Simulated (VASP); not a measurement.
# Si4N5 (a cell with a defect) in VASP: single point with PBE

Aim: the single point of Si4N5 (a cell with a defect) with PBE.

Program: VASP 6.6.1. These are calculated values, not measurements. Logs are shortened: lines on timing, memory, paths and dates and some standing lists are left out, and cuts for length are marked.

### Step 1. The cell of the first run

The cell holds a defect, 27 atoms: a = 7.664 Å, b = 7.664 Å, c = 5.853 Å, α = 90.00°, β = 90.00°, γ = 120.00°.

### Step 2. Single point, PBE, collinear spin

INCAR

```
  PREC = Accurate
  ENCUT = 520
  EDIFF = 1E-6
  ISMEAR = -1
  SIGMA = 0.01
  LREAL = False
  LASPH = True
  NELM = 200
  ALGO = Normal
  ISIF = 2
  LWAVE = False
  LCHARG = False
  ISPIN = 2
  MAGMOM = 0.06 0 0 0.02 0 0 0 0 0 0 0 0 0.2 0 0.13 0.01 0.01 0.01 0 0 0 0 0.01 0.02 0 0.01 0
  LORBIT = 11
  NUPDOWN = 1.0
  GGA = PE
  NBANDS = 84
  GGA_COMPAT = False
```

KPOINTS

```
Automatic mesh
0
Gamma
  1 1 1
  0.25 0.25 0.25
```

POSCAR

```
Si4N5
1.0
    7.6639217100      0.0000000000      0.0000000000
   -3.8319608600      6.6371509000      0.0000000000
    0.0000000000      0.0000000000      5.8525451500
Si N
12 15
Direct
    0.2317468323      0.8245931247      0.3822984604
    0.3909640398      0.2442605305      0.1512063517
    0.8230503656      0.5937246357      0.1318173513
    0.1812670754      0.4011258807      0.3400995548
    0.5940922920      0.7700088603      0.3722553084
    0.7576963519      0.1754442558      0.1192289819
    0.2305172733      0.8290649230      0.8869472797
    0.4185564961      0.2294888308      0.6333001976
    0.8274380824      0.5953669066      0.6316552722
    0.1770238960      0.4049068705      0.8583908148
    0.5901263966      0.7664534190      0.8728669099
    0.7773817223      0.1733359716      0.6198470763
    0.3339594019      0.6643005510      0.3683903233
    0.6555255010      0.3351120132      0.1426693821
    0.9690126973      0.6699458950      0.3813783478
    0.2945089899      0.9766411971      0.1388474551
    0.6676595615      0.6995876800      0.1243030137
    0.0208202246      0.3324774490      0.1020439800
    0.6991237019      0.0303618229      0.3696755761
    0.3303655979      0.6675230180      0.8727982218
    0.6800691714      0.3345827198      0.6440883245
    0.9684435620      0.6726586554      0.8829838758
    0.2988907520      0.9670577175      0.6336409041
    0.6657915359      0.6957428074      0.6227362466
    0.3340760935      0.3025096205      0.8751571955
    0.0427557073      0.3199075977      0.5997329213
    0.6979981717      0.0281052823      0.8702350635
```

Potentials or basis: VASP PAW PBE potentials, release 64 (Si, N).

Run with:

```console
$ cat potpaw_PBE.64/Si/POTCAR potpaw_PBE.64/N/POTCAR > POTCAR
$ mpirun -np 1 vasp_std > vasp.out
```

OUTCAR:

```text
PREC = Accurate
   ENCUT = 520
   EDIFF = 1E-6
   ISMEAR = -1
   LREAL = False
   LASPH = True
   NELM = 200
   ISIF = 2
   ISPIN = 2
   LORBIT = 11
   NUPDOWN = 1.0
   GGA = PE

 ion  position               nearest neighbor table
   1  0.232  0.825  0.382-  16 1.75  23 1.75  15 1.75  13 1.76   7 2.90   7 2.95   5 3.01   9 3.06
                             8 3.06   4 3.08   3 3.09   2 3.12
   2  0.391  0.244  0.151-  14 1.79  25 1.79  16 1.80   4 2.68   8 2.84  10 3.03   8 3.04   3 3.05
                             6 3.11   1 3.12
   3  0.823  0.594  0.132-  14 1.74  17 1.74  22 1.75  15 1.75   9 2.93   9 2.93   6 2.99   5 3.04
                             2 3.05   7 3.07   1 3.09  11 3.10
   4  0.181  0.401  0.340-  18 1.76  13 1.76  26 1.78   2 2.68  10 2.82   5 3.02  10 3.03   1 3.08
                             6 3.10  12 3.15
   5  0.594  0.770  0.372-  13 1.74  17 1.74  19 1.74  24 1.76  11 2.92  11 2.93   1 3.01   4 3.02
                             3 3.04  12 3.05   6 3.09   9 3.11
   6  0.758  0.175  0.119-  19 1.76  14 1.76  27 1.76  18 1.76  12 2.93  12 2.93   3 2.99   5 3.09
                            11 3.09   4 3.10   2 3.11
   7  0.231  0.829  0.887-  23 1.74  22 1.75  20 1.75  16 1.77   1 2.90   1 2.95  11 3.03   8 3.05
                             3 3.07  10 3.07   9 3.07
   8  0.419  0.229  0.633-  23 1.74  21 1.75  25 1.76   2 2.84   9 2.98  12 2.99   2 3.04   7 3.05
                             1 3.06  10 3.08
   9  0.827  0.595  0.632-  21 1.74  15 1.74  22 1.74  24 1.76   3 2.93   3 2.93   8 2.98  12 3.06
[... 8 lines left out ...]
  14  0.656  0.335  0.143-   3 1.74   6 1.76   2 1.79
  15  0.969  0.670  0.381-   9 1.74   3 1.75   1 1.75
  16  0.295  0.977  0.139-   1 1.75   7 1.77   2 1.80
  17  0.668  0.700  0.124-   5 1.74   3 1.74  11 1.76
  18  0.021  0.332  0.102-   4 1.76   6 1.76  10 1.76
  19  0.699  0.030  0.370-   5 1.74  12 1.75   6 1.76
  20  0.330  0.668  0.873-  11 1.74   7 1.75  10 1.75
  21  0.680  0.335  0.644-   9 1.74  12 1.74   8 1.75
  22  0.968  0.673  0.883-   9 1.74   3 1.75   7 1.75
  23  0.299  0.967  0.634-   7 1.74   8 1.74   1 1.75
  24  0.666  0.696  0.623-   9 1.76  11 1.76   5 1.76
  25  0.334  0.303  0.875-  10 1.74   8 1.76   2 1.79
  26  0.043  0.320  0.600-  10 1.76  12 1.77   4 1.78
  27  0.698  0.028  0.870-  11 1.75  12 1.75   6 1.76

  LATTYP: Found a hexagonal cell.
 ALAT       =     7.6639217100
 C/A-ratio  =     0.7636488695

  Lattice vectors:

 A1 = (   7.6639217100,   0.0000000000,   0.0000000000)
 A2 = (  -3.8319608600,   6.6371509000,   0.0000000000)
 A3 = (   0.0000000000,   0.0000000000,   5.8525451500)

Analysis of symmetry for initial positions (statically):
=====================================================================
 Subroutine PRICEL returns:
 Original cell was already a primitive cell.

 Routine SETGRP: Setting up the symmetry group for a
 hexagonal supercell.

 Subroutine GETGRP returns: Found  1 space group operations
 (whereof  1 operations were pure point group operations)
 out of a pool of 24 trial point group operations.

The static configuration has the point symmetry C_1 .

Analysis of symmetry for dynamics (positions and initial velocities):
=====================================================================
 Subroutine PRICEL returns:
 Original cell was already a primitive cell.

 Routine SETGRP: Setting up the symmetry group for a
 hexagonal supercell.

 Subroutine GETGRP returns: Found  1 space group operations
 (whereof  1 operations were pure point group operations)
 out of a pool of 24 trial point group operations.

The dynamic configuration has the point symmetry C_1 .

Analysis of structural, dynamic, and magnetic symmetry:
=====================================================================
 Subroutine PRICEL returns:
 Original cell was already a primitive cell.

 Routine SETGRP: Setting up the symmetry group for a
 hexagonal supercell.

 Subroutine GETGRP returns: Found  1 space group operations
 (whereof  1 operations were pure point group operations)
 out of a pool of 24 trial point group operations.

The overall configuration has the point symmetry C_1 .

 Subroutine INISYM returns: Found  1 space group operations
 (whereof  1 operations are pure point group operations),
 and found     1 'primitive' translations

----------------------------------------------------------------------------------------

                                     Primitive cell

  volume of cell :     297.6991
[... 110 lines left out ...]
 SYSTEM =  unknown system
   PREC   = accura    normal or accurate (medium, high low for compatibility)
   ISTART =      0    job   : 0-new  1-cont  2-samecut
   ICHARG =      2    charge: 1-file 2-atom 10-const
   ISPIN  =      2    spin polarized calculation?
   LNONCOLLINEAR =      F non collinear calculations
   LSORBIT =      F    spin-orbit coupling
   LASPH  =      T    aspherical Exc in radial PAW
   ENCUT  =  520.0 eV  38.22 Ry    6.18 a.u.  14.25 14.25 10.88*2*pi/ulx,y,z
   NELM   =    200;   NELMIN=  2; NELMDL= -5     # of ELM steps
   EDIFF  = 0.1E-05   stopping-criterion for ELM
   LREAL  =      F    real-space projection
   EDIFFG = 0.1E-04   stopping-criterion for IOM
   NSW    =      0    number of steps for IOM
   IBRION =     -1    ionic relax: 0-MD 1-quasi-New 2-CG
   NFREE  =      0    steps in history (QN), initial steepest desc. (CG)
   ISIF   =      2    stress and relaxation
   ISYM   =      2    0-nonsym 1-usesym 2-fastsym
   POTIM  = 0.5000    time-step for ionic-motion
   TEBEG  =    0.0;   TEEND  =   0.0 temperature during run
   PSTRESS=    0.0 pullay stress
   NELECT =     123.0000    total number of electrons
   NUPDOWN=       1.0000    fix difference up-down
   EMIN   =  10.00;   EMAX   =-10.00  energy-range for DOS
   EFERMI =   0.00;   METHOD = LEGACY
   ISMEAR =    -1;   SIGMA  =   0.01  broadening in eV -4-tet -1-fermi 0-gaus
   EFERMI_NEDOS =   21; number of points for ismear=-14 and -15
   IALGO  =     38    algorithm
   IMIX   =      4    mixing-type and parameters
     AMIX     =   0.40;   BMIX     =  1.00
     AMIX_MAG =   1.60;   BMIX_MAG =  1.00
  volume/ion in A,a.u.               =      11.03        74.41
  Fermi-wavevector in a.u.,A,eV,Ry     =   1.219319  2.304179 20.228311  1.486739
  Thomas-Fermi vector in A             =   2.354575
   LORBIT       =     11    0 simple, 1 ext, 2 COOP (PROOUT), +10 PAW based schemes
   GGA     = PE    functional components
   LHFCALC =     F    Hartree Fock is set to
   AEXX    =    0.0000 exact exchange contribution
   IVDW    =     0    specifies the selected vdW correction
   LEPSILON=     F    determine dielectric tensor
   LRPA    =     F    only Hartree local field effects (RPA)
 spin polarized calculation
  energy-cutoff  :      520.00
  volume of cell :      297.70
 maximum number of plane-waves:      8005
 NGX is ok and might be reduce to    60

 number of electron     123.0000003 magnetization       1.0000423

 Free energy of the ion-electron system (eV)
  ---------------------------------------------------
  ext. energy  EPLUGINS =         0.00000000
  ---------------------------------------------------
  free energy    TOTEN  =      -215.63069123 eV

  energy without entropy =     -215.63069123  energy(sigma->0) =     -215.63069123

 E-fermi :   6.1952     XC(G=0): -10.6068

 val. band max:        7.7407348087   @ k =   0.2500   0.2500   0.2500
 cond. band min:       8.4493215586   @ k =   0.5000  -0.2500   0.2500
 fundamental gap:      0.7085867500
 Fermi energy:         7.9741628439

 spin component 1

 k-point     1 :       0.2500    0.2500    0.2500
  band No.  band energies     occupation
      1     -11.0544      1.00000
      2     -10.6599      1.00000
      3     -10.3687      1.00000
      4      -9.8084      1.00000
      5      -9.5521      1.00000
      6      -9.5191      1.00000
[... 445 lines left out ...]
     72      12.3253      0.00000
     73      12.5463      0.00000
 Fermi energy:         6.1952333084

 spin component 2

 k-point     1 :       0.2500    0.2500    0.2500
  band No.  band energies     occupation
      1     -11.0380      1.00000
      2     -10.6389      1.00000
      3     -10.3339      1.00000
      4      -9.7876      1.00000
      5      -9.5260      1.00000
      6      -9.5005      1.00000
[... 445 lines left out ...]
     72      12.3644      0.00000
     73      12.6048      0.00000
 [bands above 73 left out]

------------------------ aborting loop because EDIFF is reached ----------------------------------------

  FORCE on cell =-STRESS in cart. coord.  units (eV):
  Direction    XX          YY          ZZ          XY          YZ          ZX
  --------------------------------------------------------------------------------------
  -------------------------------------------------------------------------------------
  Total       -3.5682609     -2.2363217     -4.5146430      3.1528035     -2.5000250      5.4839751
  in kB      -19.2039100    -12.0355889    -24.2972137     16.9679731    -13.4548050     29.5140313
  external PRESSURE =     -18.5122375 kB  Pullay stress =       0.0000000 kB

 VOLUME and BASIS-vectors are now :
 -----------------------------------------------------------------------------
  energy-cutoff  :      520.00
  volume of cell :      297.70
      direct lattice vectors                 reciprocal lattice vectors
     7.663921710  0.000000000  0.000000000     0.130481500  0.075333529  0.000000000
    -3.831960860  6.637150900  0.000000000     0.000000000  0.150667058  0.000000000
     0.000000000  0.000000000  5.852545150     0.000000000  0.000000000  0.170865833

 POSITION                                       TOTAL-FORCE (eV/Angst)
 -----------------------------------------------------------------------------------
     -1.38372      5.47295      2.23742        -0.095466     -0.135985      0.070630
      2.06032      1.62119      0.88494         0.129092      0.006959     -0.010020
      4.03266      3.94064      0.77147         0.043715     -0.063315      0.002476
     -0.14788      2.66233      1.99045        -0.083998      0.069964      0.024407
      1.60243      5.11067      2.17864         0.027031     -0.075882      0.022930
      5.13463      1.16445      0.69779         0.041302      0.113452      0.011710
[... 19 lines left out ...]
     -0.89820      2.12327      3.50996        -0.086630     -0.078480      0.109122
      5.24170      0.18654      5.09309        -0.003225      0.144070     -0.011964
 -----------------------------------------------------------------------------------
    total drift:                                0.000011      0.000073     -0.000846

  FREE ENERGIE OF THE ION-ELECTRON SYSTEM (eV)
  ---------------------------------------------------
  free  energy   TOTEN  =      -215.6306912332 eV

  energy  without entropy=     -215.6306912332  energy(sigma->0) =     -215.63069123

 total charge

# of ion       s       p       d       tot
------------------------------------------
    1        0.673   0.948   0.000   1.620
    2        0.677   0.856   0.000   1.533
    3        0.673   0.960   0.000   1.633
    4        0.693   0.891   0.000   1.584
    5        0.674   0.969   0.000   1.643
    6        0.668   0.939   0.000   1.607
[... 19 lines left out ...]
   26        1.220   2.669   0.000   3.889
   27        1.221   2.702   0.000   3.923
--------------------------------------------------
tot         26.466  51.694   0.000  78.160

 magnetization (x)

# of ion       s       p       d       tot
------------------------------------------
    1        0.001   0.003   0.000   0.004
    2       -0.001   0.016   0.000   0.015
    3        0.000   0.000   0.000   0.001
    4        0.031   0.049   0.000   0.079
    5        0.000   0.000   0.000   0.000
    6        0.001   0.003   0.000   0.004
[... 19 lines left out ...]
   26        0.000   0.000   0.000   0.001
   27        0.000   0.001   0.000   0.001
--------------------------------------------------
tot          0.133   0.363   0.000   0.495
```

It took 9 min on 1 thread of Intel Xeon 8481C, shared host; peak memory 0.64 GiB.

What came out:

| Property | Result |
| --- | --- |
| Free energy | -215.6307 eV |
| Pressure | -1.9 GPa |
| Largest force | 0.182 eV/Å |
| Net moment | 1.00 μB per cell |
| Site moments | Si +0.00, +0.01, +0.08, +0.19, -0.00 (each value once); N +0.01, +0.00, +0.04, +0.05, +0.03 (each value once) μB |
| Valence electrons inside the program's atomic spheres | Si 1.62, 1.53, 1.63, 1.58, 1.64, 1.61 (each value once); N 3.92, 3.91, 3.93, 3.89, 3.94, 3.90 (each value once) |

Forces on the atoms (eV/Å):
```
Si  -0.095 -0.136  0.071
Si   0.129  0.007 -0.010
Si   0.044 -0.063  0.002
Si  -0.084  0.070  0.024
Si   0.027 -0.076  0.023
Si   0.041  0.113  0.012
Si  -0.084 -0.061  0.002
Si   0.021  0.001  0.048
Si   0.030  0.011 -0.021
Si  -0.051  0.007 -0.060
Si   0.033 -0.094  0.038
Si   0.128  0.069 -0.061
N   -0.031  0.023  0.108
N    0.028 -0.010 -0.135
N    0.083  0.092 -0.040
N   -0.015  0.018 -0.166
N   -0.060  0.014  0.022
N   -0.141 -0.109  0.040
N   -0.024  0.083  0.019
N   -0.012  0.012  0.070
N   -0.019 -0.004 -0.074
N    0.080  0.062 -0.035
N    0.047 -0.043 -0.002
N   -0.011  0.017  0.033
N    0.026 -0.069 -0.006
N   -0.087 -0.078  0.109
N   -0.003  0.144 -0.012
```

Caveat: the k points lie up to 0.54 Å⁻¹ apart; the total moment is fixed, so each spin has its own Fermi level and the state may be an excited one.
